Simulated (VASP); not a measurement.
# MgH20Cl2O10 in VASP: a series of runs

Runs on MgH20Cl2O10. Level: PBE. Tasks: single point.

Everything below comes from runs of VASP 6.6.1. Logs are shortened: lines on timing, memory, paths and dates and some standing lists are left out, and cuts for length are marked.

## Step 1: The cell of the first run

The cell holds a disordered packing, 33 atoms: a = 7.384 Å, b = 7.384 Å, c = 7.384 Å, α = 90.00°, β = 90.00°, γ = 90.00°.

## Step 2: Single point, PBE

Input file INCAR:

```
SYSTEM = MgH20Cl2O10
PREC     = Accurate       ! precision mode
ENCUT    = 520            ! plane-wave cutoff, eV
EDIFF    = 1E-6           ! SCF threshold, eV
ISMEAR   = -1             ! smearing method
SIGMA    = 0.02           ! smearing width, eV
LREAL    = Auto         
LASPH    = .TRUE.         ! aspherical terms in the spheres
NELM     = 120            ! most SCF steps
ALGO     = Normal         ! electronic algorithm
ISIF     = 2              ! what is computed and relaxed
LWAVE    = .FALSE.        ! write WAVECAR
LCHARG   = .FALSE.        ! write CHGCAR
GGA      = PE             ! functional
NBANDS   = 70             ! bands
GGA_COMPAT= .FALSE.
```

Input file KPOINTS:

```
Automatic mesh
0
G
  1 1 1
  0 0 0
```

Input file POSCAR:

```
MgH20Cl2O10
1.0
    7.3839930000      0.0000000000      0.0000000000
    0.0000000000      7.3839930000      0.0000000000
    0.0000000000      0.0000000000      7.3839930000
O H Mg Cl
10 20 1 2
Direct
    0.4014900881      0.5911164867      0.1225488702
    1.0453016410      0.1966551160      0.5080855304
    0.3315550272      0.7576794832      0.7740933666
    0.2211675986      0.3128117808      0.2332342406
    0.8713171857      0.6070699146      0.2833290877
    0.2284536294      0.1848728730      0.8430398024
    0.5544967337      0.3959104512      0.8212358815
    0.5664279476      0.0773023485      0.7170510590
    0.1945559808      0.7688522998      0.3489033643
    0.5951793291      0.1947862085      0.1530337312
    0.4510025944      0.6606046349      0.0261782480
    0.3106449315      0.6550520836      0.1955446057
    1.0048628161      0.0666306157      0.5546457046
    0.9456672020      0.2855230226      0.5188385200
    0.1955581486      0.7744861080      0.7646811149
    0.3420507035      0.6297270325      0.7141799836
    0.1156149525      0.3782912579      0.1897753695
    0.1663869400      0.2432830042      0.3375544912
    0.8216286229      0.5355909736      0.1858885836
    0.7752851337      0.6461815443      0.3653037049
    0.1327195191      0.1056880742      0.8906292300
    0.2015576125      0.1955581486      0.7155884357
    0.6764768060      0.4436759352      0.8416719788
    0.5829095450      0.2583561496      0.7696784111
    0.4810134571     -0.0113624160      0.7673219625
    0.6976577578      0.0160075991      0.7135570145
    0.2118772323      0.7846296712      0.4794018629
    0.0611728641      0.7410353721      0.3517202684
    0.7192179083      0.2369043416      0.1098592591
    0.6036164986      0.1270179969      0.2700435929
    0.3861325437      0.3491471349      0.0257313353
    0.9115257829      0.8498789205      0.6761246930
    0.9240664231      0.3860377441      0.9814337581
```

Potentials or basis: VASP PAW PBE potentials, release 64 (O, H, Mg, Cl).

Launch:

```bash
$ cat potpaw_PBE.64/O/POTCAR potpaw_PBE.64/H/POTCAR potpaw_PBE.64/Mg/POTCAR potpaw_PBE.64/Cl/POTCAR > POTCAR
$ mpirun -np 1 vasp_gam > vasp.out
```

OUTCAR:

```text
SYSTEM = MgH20Cl2O10
   PREC = Accurate
   ENCUT = 520
   EDIFF = 1E-6
   ISMEAR = -1
   LREAL = Auto
   LASPH = .TRUE.
   NELM = 120
   ISIF = 2
   GGA = PE

 ion  position               nearest neighbor table
   1  0.401  0.591  0.123-  11 0.95  12 0.98  31 1.93
   2  0.045  0.197  0.508-  14 0.99  13 1.06
   3  0.332  0.758  0.774-  15 1.01  16 1.05
   4  0.221  0.313  0.233-  17 0.97  18 1.01  31 1.98
   5  0.871  0.607  0.283-  19 0.96  20 0.98
   6  0.228  0.185  0.843-  22 0.97  21 0.98  31 2.16
   7  0.554  0.396  0.821-  23 0.98  24 1.10  31 1.99
   8  0.566  0.077  0.717-  25 0.98  26 1.07  24 1.40
   9  0.195  0.769  0.349-  27 0.98  28 1.01
  10  0.595  0.195  0.153-  30 1.00  29 1.02  31 2.14
  11  0.451  0.661  0.026-   1 0.95
  12  0.311  0.655  0.196-   1 0.98
  13  0.005  0.067  0.555-   2 1.06
  14  0.946  0.286  0.519-   2 0.99
  15  0.196  0.774  0.765-   3 1.01
  16  0.342  0.630  0.714-   3 1.05
  17  0.116  0.378  0.190-   4 0.97
  18  0.166  0.243  0.338-   4 1.01
  19  0.822  0.536  0.186-   5 0.96
  20  0.775  0.646  0.365-   5 0.98
  21  0.133  0.106  0.891-   6 0.98
  22  0.202  0.196  0.716-   6 0.97
  23  0.676  0.444  0.842-   7 0.98
  24  0.583  0.258  0.770-   7 1.10   8 1.40
  25  0.481  0.989  0.767-   8 0.98
  26  0.698  0.016  0.714-   8 1.07
  27  0.212  0.785  0.479-   9 0.98
  28  0.061  0.741  0.352-   9 1.01
  29  0.719  0.237  0.110-  10 1.02
  30  0.604  0.127  0.270-  10 1.00
  31  0.386  0.349  0.026-   1 1.93   4 1.98   7 1.99  10 2.14   6 2.16
  32  0.912  0.850  0.676-
  33  0.924  0.386  0.981-

  LATTYP: Found a simple cubic cell.
 ALAT       =     7.3839930000

  Lattice vectors:

 A1 = (   7.3839930000,   0.0000000000,   0.0000000000)
 A2 = (   0.0000000000,   7.3839930000,   0.0000000000)
 A3 = (   0.0000000000,   0.0000000000,   7.3839930000)

Analysis of symmetry for initial positions (statically):
=====================================================================
 Subroutine PRICEL returns:
 Original cell was already a primitive cell.

 Routine SETGRP: Setting up the symmetry group for a
 simple cubic supercell.

 Subroutine GETGRP returns: Found  1 space group operations
 (whereof  1 operations were pure point group operations)
 out of a pool of 48 trial point group operations.

The static configuration has the point symmetry C_1 .

Analysis of symmetry for dynamics (positions and initial velocities):
=====================================================================
 Subroutine PRICEL returns:
 Original cell was already a primitive cell.

 Routine SETGRP: Setting up the symmetry group for a
 simple cubic supercell.

 Subroutine GETGRP returns: Found  1 space group operations
 (whereof  1 operations were pure point group operations)
 out of a pool of 48 trial point group operations.

The dynamic configuration has the point symmetry C_1 .

 Subroutine INISYM returns: Found  1 space group operations
 (whereof  1 operations are pure point group operations),
 and found     1 'primitive' translations

----------------------------------------------------------------------------------------

                                     Primitive cell

  volume of cell :     402.6001

  direct lattice vectors                    reciprocal lattice vectors
     7.383993000  0.000000000  0.000000000     0.135428081  0.000000000  0.000000000
     0.000000000  7.383993000  0.000000000     0.000000000  0.135428081  0.000000000
     0.000000000  0.000000000  7.383993000     0.000000000  0.000000000  0.135428081

  length of vectors
     7.383993000  7.383993000  7.383993000     0.135428081  0.135428081  0.135428081

  position of ions in fractional coordinates (direct lattice)
     0.401490088  0.591116487  0.122548870
     0.045301641  0.196655116  0.508085530
     0.331555027  0.757679483  0.774093367
     0.221167599  0.312811781  0.233234241
     0.871317186  0.607069915  0.283329088
     0.228453629  0.184872873  0.843039802
[... 25 lines left out ...]
     0.911525783  0.849878920  0.676124693
     0.924066423  0.386037744  0.981433758

  ion indices of the primitive-cell ions
   primitive index   ion index
                 1           1
                 2           2
                 3           3
                 4           4
                 5           5
                 6           6
[... 25 lines left out ...]
                32          32
                33          33

----------------------------------------------------------------------------------------

 KPOINTS: Automatic mesh

Automatic generation of k-mesh.
 Grid dimensions read from file:
 generate k-points for:    1    1    1

 Generating k-lattice:

  Cartesian coordinates                     Fractional coordinates (reciprocal lattice)
     0.135428081  0.000000000  0.000000000     1.000000000  0.000000000  0.000000000
     0.000000000  0.135428081  0.000000000     0.000000000  1.000000000  0.000000000
     0.000000000  0.000000000  0.135428081     0.000000000  0.000000000  1.000000000

  Length of vectors
     0.135428081  0.135428081  0.135428081

  Shift w.r.t. Gamma in fractional coordinates (k-lattice)
     0.000000000  0.000000000  0.000000000

 Subroutine IBZKPT returns following result:
 ===========================================

 Found      1 irreducible k-points:

 Following reciprocal coordinates:
            Coordinates               Weight
  0.000000  0.000000  0.000000      1.000000
   k-points           NKPTS =      1   k-points in BZ     NKDIM =      1   number of bands    NBANDS=     70
   number of dos      NEDOS =    301   number of ions     NIONS =     33
   total plane-waves  NPLWV = 175616
   dimension x,y,z NGX =    56 NGY =   56 NGZ =   56
   dimension x,y,z NGXF=   112 NGYF=  112 NGZF=  112
   ions per type =              10  20   1   2
   NGX,Y,Z   is equivalent  to a cutoff of  12.61, 12.61, 12.61 a.u.
   NGXF,Y,Z  is equivalent  to a cutoff of  25.22, 25.22, 25.22 a.u.
 SYSTEM =  MgH20Cl2O10
   PREC   = accura    normal or accurate (medium, high low for compatibility)
   ISTART =      0    job   : 0-new  1-cont  2-samecut
   ICHARG =      2    charge: 1-file 2-atom 10-const
   ISPIN  =      1    spin polarized calculation?
   LNONCOLLINEAR =      F non collinear calculations
   LSORBIT =      F    spin-orbit coupling
   LASPH  =      T    aspherical Exc in radial PAW
   ENCUT  =  520.0 eV  38.22 Ry    6.18 a.u.  13.73 13.73 13.73*2*pi/ulx,y,z
   NELM   =    120;   NELMIN=  2; NELMDL= -5     # of ELM steps
   EDIFF  = 0.1E-05   stopping-criterion for ELM
   LREAL  =      T    real-space projection
   EDIFFG = 0.1E-04   stopping-criterion for IOM
   NSW    =      0    number of steps for IOM
   IBRION =     -1    ionic relax: 0-MD 1-quasi-New 2-CG
   NFREE  =      0    steps in history (QN), initial steepest desc. (CG)
   ISIF   =      2    stress and relaxation
   ISYM   =      2    0-nonsym 1-usesym 2-fastsym
   POTIM  = 0.5000    time-step for ionic-motion
   TEBEG  =    0.0;   TEEND  =   0.0 temperature during run
   PSTRESS=    0.0 pullay stress
   NELECT =      96.0000    total number of electrons
   NUPDOWN=      -1.0000    fix difference up-down
   EMIN   =  10.00;   EMAX   =-10.00  energy-range for DOS
   EFERMI =   0.00;   METHOD = LEGACY
   ISMEAR =    -1;   SIGMA  =   0.02  broadening in eV -4-tet -1-fermi 0-gaus
   EFERMI_NEDOS =   21; number of points for ismear=-14 and -15
   IALGO  =     38    algorithm
   IMIX   =      4    mixing-type and parameters
     AMIX     =   0.40;   BMIX     =  1.00
     AMIX_MAG =   1.60;   BMIX_MAG =  1.00
  volume/ion in A,a.u.               =      12.20        82.33
  Fermi-wavevector in a.u.,A,eV,Ry     =   1.015174  1.918401 14.021878  1.030579
  Thomas-Fermi vector in A             =   2.148445
   LORBIT       =      0    0 simple, 1 ext, 2 COOP (PROOUT), +10 PAW based schemes
   GGA     = PE    functional components
   LHFCALC =     F    Hartree Fock is set to
   AEXX    =    0.0000 exact exchange contribution
   IVDW    =     0    specifies the selected vdW correction
   LEPSILON=     F    determine dielectric tensor
   LRPA    =     F    only Hartree local field effects (RPA)
 non-spin polarized calculation
  energy-cutoff  :      520.00
  volume of cell :      402.60
 maximum number of plane-waves:      5414
 NGX is ok and might be reduce to    54

 number of electron      95.9999989 magnetization

 Free energy of the ion-electron system (eV)
  ---------------------------------------------------
  ext. energy  EPLUGINS =         0.00000000
  ---------------------------------------------------
  free energy    TOTEN  =      -156.21611265 eV

  energy without entropy =     -156.21611265  energy(sigma->0) =     -156.21611265

 E-fermi :  -2.2154     XC(G=0):  -6.6878

 val. band max:       -2.7348544583   @ k =   0.0000   0.0000   0.0000
 cond. band min:       1.2791114268   @ k =   0.0000   0.0000   0.0000
 fundamental gap:      4.0139658852
 Fermi energy:        -2.2154167780

 k-point     1 :       0.0000    0.0000    0.0000
  band No.  band energies     occupation
      1     -22.5793      2.00000
      2     -22.5003      2.00000
      3     -22.0209      2.00000
      4     -21.9928      2.00000
      5     -21.8560      2.00000
      6     -21.6676      2.00000
[... 52 lines left out ...]
     59       5.9049      0.00000
     60       6.0867      0.00000
 [bands above 60 left out]

------------------------ aborting loop because EDIFF is reached ----------------------------------------

  FORCE on cell =-STRESS in cart. coord.  units (eV):
  Direction    XX          YY          ZZ          XY          YZ          ZX
  --------------------------------------------------------------------------------------
  -------------------------------------------------------------------------------------
  Total       -0.4406821     -0.8788075      3.1944841     -0.2728490      0.7786313     -0.6730804
  in kB       -1.7537277     -3.4972809     12.7126907     -1.0858234      3.0986221     -2.6785744
  external PRESSURE =       2.4872273 kB  Pullay stress =       0.0000000 kB

 VOLUME and BASIS-vectors are now :
 -----------------------------------------------------------------------------
  energy-cutoff  :      520.00
  volume of cell :      402.60
      direct lattice vectors                 reciprocal lattice vectors
     7.383993000  0.000000000  0.000000000     0.135428081  0.000000000  0.000000000
     0.000000000  7.383993000  0.000000000     0.000000000  0.135428081  0.000000000
     0.000000000  0.000000000  7.383993000     0.000000000  0.000000000  0.135428081

 POSITION                                       TOTAL-FORCE (eV/Angst)
 -----------------------------------------------------------------------------------
      2.96460      4.36480      0.90490         0.674463     -0.915496      0.094861
      0.33451      1.45210      3.75170        -0.408638     -0.997356      0.626324
      2.44820      5.59470      5.71590        -1.127852     -2.425054     -1.442961
      1.63310      2.30980      1.72220         0.225074     -0.639770      0.652643
      6.43380      4.48260      2.09210        -0.051981      0.934775      1.723534
      1.68690      1.36510      6.22500         0.638944     -0.612203      1.240382
[... 25 lines left out ...]
      6.73070      6.27550      4.99250         0.151186      0.195961      0.053985
      6.82330      2.85050      7.24690        -0.522647     -0.077556     -0.422872
 -----------------------------------------------------------------------------------
    total drift:                                0.010682      0.001081     -0.012173

  FREE ENERGIE OF THE ION-ELECTRON SYSTEM (eV)
  ---------------------------------------------------
  free  energy   TOTEN  =      -156.2161126456 eV

  energy  without entropy=     -156.2161126456  energy(sigma->0) =     -156.21611265
```

It took 92 s on 1 thread of Intel Xeon (Emerald Rapids), shared host; peak memory 0.39 GiB.

What came out:

```
Free energy            : -156.2161 eV
Pressure               : 0.2 GPa
Largest force          : 3.039 eV/Å
Band gap on the k mesh : 4.01 eV
```

Forces on the atoms (eV/Å):
```
O    0.674 -0.915  0.095
O   -0.409 -0.997  0.626
O   -1.128 -2.425 -1.443
O    0.225 -0.640  0.653
O   -0.052  0.935  1.724
O    0.639 -0.612  1.240
O    0.024 -0.793 -0.870
O    2.445 -0.949 -0.550
O   -1.047  0.114  0.576
O    0.314 -0.267  0.616
H    0.015  1.397 -0.732
H   -0.329  0.739  0.677
H   -0.129  1.477 -0.503
H    0.463 -0.669  0.109
H    0.821  0.160  0.334
H    0.316  2.292  1.117
H   -0.760  0.302 -0.341
H    0.290 -0.006 -0.171
H   -0.185 -0.355 -0.782
H    0.024 -0.111 -0.163
H    0.128  0.472 -0.044
H   -0.332  0.328 -0.904
H    0.285  0.198  0.268
H   -0.964  0.895  0.476
H    0.144  0.023 -0.096
H   -2.020  0.395  0.068
H    0.601  0.085 -0.225
H    0.666 -0.170 -0.790
H   -0.460 -0.362  0.378
H    0.050  0.787 -1.204
Mg   0.060 -1.444  0.232
Cl   0.151  0.196  0.054
Cl  -0.523 -0.078 -0.423
```

Stress tensor (GPa, compression positive):
```
-0.18 -0.11 -0.27
-0.11 -0.35  0.31
-0.27  0.31  1.27
```

Levels at points of the mesh, in eV from the valence-band top:
| k point | band 44 | band 45 | band 46 | band 47 | band 48 | band 49 | band 50 | band 51 | band 52 | band 53 |
| --- | --- | --- | --- | --- | --- | --- | --- | --- | --- | --- |
| (0.00, 0.00, 0.00) | -0.60 | -0.50 | -0.33 | -0.23 | 0.00 | 4.01 | 6.18 | 6.60 | 7.02 | 7.11 |

Caveat: the k points lie up to 0.85 Å⁻¹ apart.

## Step 3: Single point, PBE

Input file INCAR:

```
SYSTEM = MgH20Cl2O10
PREC     = Accurate       ! precision mode
ENCUT    = 520            ! plane-wave cutoff, eV
EDIFF    = 1E-6           ! SCF threshold, eV
ISMEAR   = -1             ! smearing method
SIGMA    = 0.02           ! smearing width, eV
LREAL    = Auto         
LASPH    = .True.         ! aspherical terms in the spheres
NELM     = 120            ! most SCF steps
ALGO     = Normal         ! electronic algorithm
ISIF     = 2              ! what is computed and relaxed
LWAVE    = .False.        ! write WAVECAR
LCHARG   = .False.        ! write CHGCAR
GGA      = PE             ! functional
NBANDS   = 70             ! bands
GGA_COMPAT= .False.
```

Input file KPOINTS:

```
regular mesh
0
Gamma
  1 1 1
  0 0 0
```

Input file POSCAR:

```
MgH20Cl2O10
1.0
    7.3839930000      0.0000000000      0.0000000000
    0.0000000000      7.3839930000      0.0000000000
    0.0000000000      0.0000000000      7.3839930000
O H Mg Cl
10 20 1 2
Direct
    0.3925112063      0.6103743598      0.0925786360
    1.0364581873      0.1945424379      0.5310947613
    0.3716552819      0.7700305241      0.7434324491
    0.2139492819      0.3052955224      0.2421454083
    0.8656156635      0.6237546542      0.3145046318
    0.2424568929      0.1987271656      0.8358891998
    0.5347919479      0.4069884682      0.7959650016
    0.5719940417      0.0769231498      0.7005288331
    0.1979552256      0.7985381351      0.3206259811
    0.6150466286      0.1961675749      0.1385564694
    0.3980637576      0.7039822492      0.0031148459
    0.3154661712      0.6486192498      0.1939871828
    0.9854424293      0.0724675660      0.5720752986
    0.9372842038      0.2817987504      0.5268694052
    0.2393420470      0.7382861820      0.7625413513
    0.4275735364      0.6521810083      0.7248110880
    0.1083424646      0.3437435545      0.1640304914
    0.1586946250      0.2451925401      0.3465062873
    0.8259758643      0.6060542040      0.1850353867
    0.7773707261      0.6901008709      0.3958833655
    0.1088706341      0.2090603282      0.8733486069
    0.2194341192      0.2523837712      0.7133945008
    0.6523570648      0.4389224096      0.8481996123
    0.5529393107      0.2781692778      0.7295239852
    0.4749462791     -0.0192037018      0.7286843311
    0.6847650045      0.0158586283      0.7128392456
    0.2503117216      0.8087900408      0.4365930466
    0.0891658483      0.7289010160      0.3382045460
    0.7254340572      0.2359157166      0.0741197886
    0.6456127464      0.1288733616      0.2466416206
    0.3968990762      0.3293069211      0.0355634140
    0.9035084405      0.8293886519      0.6621756007
    0.9077067110      0.3948947406      0.9734570442
```

Potentials or basis: VASP PAW PBE potentials, release 64 (O, H, Mg, Cl).

Launch:

```bash
$ cat potpaw_PBE.64/O/POTCAR potpaw_PBE.64/H/POTCAR potpaw_PBE.64/Mg/POTCAR potpaw_PBE.64/Cl/POTCAR > POTCAR
$ mpirun -np 1 vasp_gam > vasp.out
```

It took 68 s on 1 thread of Intel Xeon 8481C, shared host; peak memory 0.4 GiB.

It converged, with:

* Free energy: -156.7208 eV
* Pressure: 0.2 GPa
* Largest force: 2.646 eV/Å
* Band gap on the k mesh: 3.72 eV

Forces in eV/Å, atoms in the order of the input:
```
O    0.621 -2.154  0.097
O   -0.101 -0.019 -0.053
O   -1.914 -0.375  0.386
O    0.139  0.705 -1.754
O   -0.755  0.139 -0.173
O   -1.925  0.715  0.201
O   -0.396 -0.827 -0.378
O   -2.643 -0.041 -0.129
O    0.661  0.141 -1.603
O   -1.163 -0.148  0.019
H   -0.048  0.804 -0.692
H   -0.403  0.956  0.472
H    0.143  0.221 -0.175
H    0.034 -0.075  0.075
H    1.082  0.745 -0.360
H    0.510 -0.443 -0.133
H    0.044 -0.143  0.673
H   -0.300 -0.566  0.726
H    0.003  0.282  1.453
H    1.000 -0.603 -1.161
H    1.175 -0.341  0.090
H    0.449 -0.552  0.334
H    0.630  0.082 -0.342
H   -0.001  0.886  0.943
H    1.135  1.080 -0.399
H    1.721 -1.021  0.024
H    0.656  0.251  1.611
H   -1.506 -0.435  0.125
H    0.782  0.121  0.068
H    0.028 -0.010  0.079
Mg   0.039  0.280 -0.083
Cl   0.051  0.261  0.264
Cl   0.250  0.084 -0.208
```

Stress tensor (GPa, compression positive):
```
 1.13 -0.05 -0.53
-0.05 -0.84 -0.10
-0.53 -0.10  0.37
```

Levels at points of the mesh, in eV from the valence-band top:
| k point | band 44 | band 45 | band 46 | band 47 | band 48 | band 49 | band 50 | band 51 | band 52 | band 53 |
| --- | --- | --- | --- | --- | --- | --- | --- | --- | --- | --- |
| (0.00, 0.00, 0.00) | -1.20 | -0.95 | -0.24 | -0.21 | 0.00 | 3.72 | 6.05 | 6.31 | 6.74 | 6.82 |

Caveat: the k points lie up to 0.85 Å⁻¹ apart.
